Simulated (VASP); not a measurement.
# Ga3As2P (an interface model) in VASP: notebook, part 2 of 2

VASP 6.6.1. Earlier steps stand in the parts before.

### 4 Single point, PBEsol

The input, INCAR:

```
PREC     = Accurate       # precision mode
ENCUT    = 520            # plane-wave cutoff, eV
EDIFF    = 1E-6           # SCF threshold, eV
ISMEAR   = -1             # smearing method
SIGMA    = 0.05           # smearing width, eV
LREAL    = False          # projectors in reciprocal space
LASPH    = True           # aspherical terms in the spheres
NELM     = 80             # most SCF steps
ALGO     = Normal         # electronic algorithm
ISIF     = 2              # what is computed and relaxed
LWAVE    = False          # write WAVECAR
LCHARG   = True           # write CHGCAR
GGA      = PS             # functional
LELF     = True           # ELF
LVHAR    = True         
NBANDS   = 66             # bands
```

The input, KPOINTS:

```
regular mesh
0
Gamma
  4 4 1
```

The input, POSCAR:

```
Ga3As2P
1.0
    2.8300000000     -2.8300000000      0.0000000000
    0.0000000000      2.8300000000     -2.8300000000
   11.0615690000     11.0615690000     11.0615690000
Ga As P
6 4 2
Direct
    0.0773530000      0.0066480000      0.9971830000
    0.0136940000      0.0433460000      0.5138760000
    0.3403080000      0.6763930000      0.1724060000
    0.3601020000      0.6777960000      0.6783490000
    0.6576860000      0.3355800000      0.3367270000
    0.7191460000      0.3621030000      0.8345020000
    0.0351050000      0.0036670000      0.1253050000
    0.0150650000      0.0075570000      0.6381200000
    0.3066210000      0.6825930000      0.3009800000
    0.6095310000      0.3076150000      0.4699230000
    0.3493490000      0.6698070000      0.8018060000
    0.6872820000      0.3380930000      0.9530510000
```

Potentials or basis: VASP PAW PBE potentials, release 64 (Ga_d, As, P).

Command:

```sh
$ cat potpaw_PBE.64/Ga_d/POTCAR potpaw_PBE.64/As/POTCAR potpaw_PBE.64/P/POTCAR > POTCAR
$ mpirun -np 1 vasp_std > vasp.out
```

OUTCAR:

```text
PREC = Accurate
   ENCUT = 520
   EDIFF = 1E-6
   ISMEAR = -1
   LREAL = False
   LASPH = True
   NELM = 80
   ISIF = 2
   GGA = PS

 ion  position               nearest neighbor table
   1  0.077  0.007  0.997-  12 2.28   7 2.46  12 2.48  12 2.64
   2  0.014  0.043  0.514-  10 2.23   8 2.38  10 2.48  10 2.69
   3  0.340  0.676  0.172-   7 2.37   9 2.47   7 2.50   7 2.57
   4  0.360  0.678  0.678-  11 2.37   8 2.40   8 2.45   8 2.46
   5  0.658  0.336  0.337-   9 2.35   9 2.37   9 2.51  10 2.56
   6  0.719  0.362  0.835-  11 2.27  12 2.27  11 2.43  11 2.48
   7  0.035  0.004  0.125-   3 2.37   1 2.46   3 2.50   3 2.57
   8  0.015  0.008  0.638-   2 2.38   4 2.40   4 2.45   4 2.46
   9  0.307  0.683  0.301-   5 2.35   5 2.37   3 2.47   5 2.51
  10  0.610  0.308  0.470-   2 2.23   2 2.48   5 2.56   2 2.69
  11  0.349  0.670  0.802-   6 2.27   4 2.37   6 2.43   6 2.48
  12  0.687  0.338  0.953-   6 2.27   1 2.28   1 2.48   1 2.64

  LATTYP: Found a hexagonal cell.
 ALAT       =     4.0022243815
 C/A-ratio  =     4.7871377747

  Lattice vectors:
[... 197 lines left out ...]
      5     -10.9421      2.00000
      6     -10.9354      2.00000
[... 679 lines left out ...]
     65       8.6116      0.00000
     66       9.3042      0.00000

------------------------ aborting loop because EDIFF is reached ----------------------------------------

  FORCE on cell =-STRESS in cart. coord.  units (eV):
  Direction    XX          YY          ZZ          XY          YZ          ZX
  --------------------------------------------------------------------------------------
  -------------------------------------------------------------------------------------
  Total        0.2237563      0.3930799      0.6695734     -1.6594783      3.7361027     -1.1839758
  in kB        1.3488854      2.3696302      4.0364348    -10.0039451     22.5226002     -7.1374413
  external PRESSURE =       2.5849835 kB  Pullay stress =       0.0000000 kB

 VOLUME and BASIS-vectors are now :
 -----------------------------------------------------------------------------
  energy-cutoff  :      520.00
  volume of cell :      265.77
      direct lattice vectors                 reciprocal lattice vectors
     2.830000000 -2.830000000  0.000000000     0.235571260 -0.117785630 -0.117785630
     0.000000000  2.830000000 -2.830000000     0.117785630  0.117785630 -0.235571260
    11.061569000 11.061569000 11.061569000     0.030134363  0.030134363  0.030134363

 POSITION                                       TOTAL-FORCE (eV/Angst)
 -----------------------------------------------------------------------------------
     11.24932     10.83031     11.01159        -1.364306      0.748764      0.219606
      5.72303      5.76819      5.56161        -2.065895      0.651309      1.347657
      2.87015      2.85820     -0.00711         0.301853     -0.909065      0.077304
      8.52269      8.40268      5.58544        -0.106251      0.389020      0.307579
      5.58598      2.81317      2.77504         0.080103      1.541954      0.415928
     11.26608      8.22047      8.20615        -1.083893      0.310653      0.570319
      1.48542      1.29710      1.37569        -0.415804      0.902308     -0.147312
      7.10124      7.03736      7.03722         0.325483     -0.067614     -0.033180
      4.19705      4.39331      1.39757         0.160223     -1.334470     -0.052479
      6.92306      4.34366      4.32754         1.643076     -1.338248     -1.991292
      9.85789      9.77613      6.97368         0.603683     -0.695578     -1.011180
     12.48725      9.55403      9.58544         1.921729     -0.199035      0.297049
 -----------------------------------------------------------------------------------
    total drift:                               -0.000312     -0.001249      0.000803

  FREE ENERGIE OF THE ION-ELECTRON SYSTEM (eV)
  ---------------------------------------------------
  free  energy   TOTEN  =       -54.6181858637 eV

  energy  without entropy=      -54.6119304440  energy(sigma->0) =      -54.61505815
```

stdout:

```text
POSCAR found type information on POSCAR GaAsP
 POSCAR found :  3 types and      12 ions
 scaLAPACK will be used
 -----------------------------------------------------------------------------
|                                                                             |
|                                                                             |
|     You enforced a specific xc type in the INCAR file but a different       |
|     I HOPE YOU KNOW WHAT YOU ARE DOING!                                     |
|                                                                             |
 -----------------------------------------------------------------------------

 LDA part: xc-table for (Slater+PW92), standard interpolation
 POSCAR, INCAR and KPOINTS ok, starting setup
 FFT: planning ... GRIDC
 FFT: planning ... GRID_SOFT
 FFT: planning ... GRID
 WAVECAR not read
 entering main loop
```

It took 5.9 min on 1 thread of Intel Xeon Platinum 8375C at 2.90GHz (Ice Lake), shared host; peak memory 0.42 GiB.

What came out:

| Item | Value |
| --- | --- |
| Free energy | -54.6182 eV |
| Pressure | 0.3 GPa |
| Largest force | 2.908 eV/Å |
| Band gap on the k mesh | 0.17 eV |

Forces in eV/Å, atoms in the order of the input:
```
Ga  -1.364  0.749  0.220
Ga  -2.066  0.651  1.348
Ga   0.302 -0.909  0.077
Ga  -0.106  0.389  0.308
Ga   0.080  1.542  0.416
Ga  -1.084  0.311  0.570
As  -0.416  0.902 -0.147
As   0.325 -0.068 -0.033
As   0.160 -1.334 -0.052
As   1.643 -1.338 -1.991
P    0.604 -0.696 -1.011
P    1.922 -0.199  0.297
```

Levels at points of the mesh, in eV from the valence-band top:
```
           k point  band 52  band 53  band 54  band 55  band 56  band 57
(0.00, 0.00, 0.00)    -0.43    -0.33     0.00     0.17     0.25     0.52
(0.50, 0.00, 0.00)    -1.82    -1.53    -1.38     0.74     0.90     1.08
(0.00, 0.50, 0.00)    -2.00    -1.70    -1.32     0.49     0.66     0.97
(0.50, 0.50, 0.00)    -1.85    -1.71    -1.25     0.48     0.67     0.89
```

Caveat: the k points lie up to 0.45 Å⁻¹ apart; semilocal functionals underestimate gaps, and a narrow one can read as zero; the PAW data sets were made with another functional, which shifts forces and pressure a little.
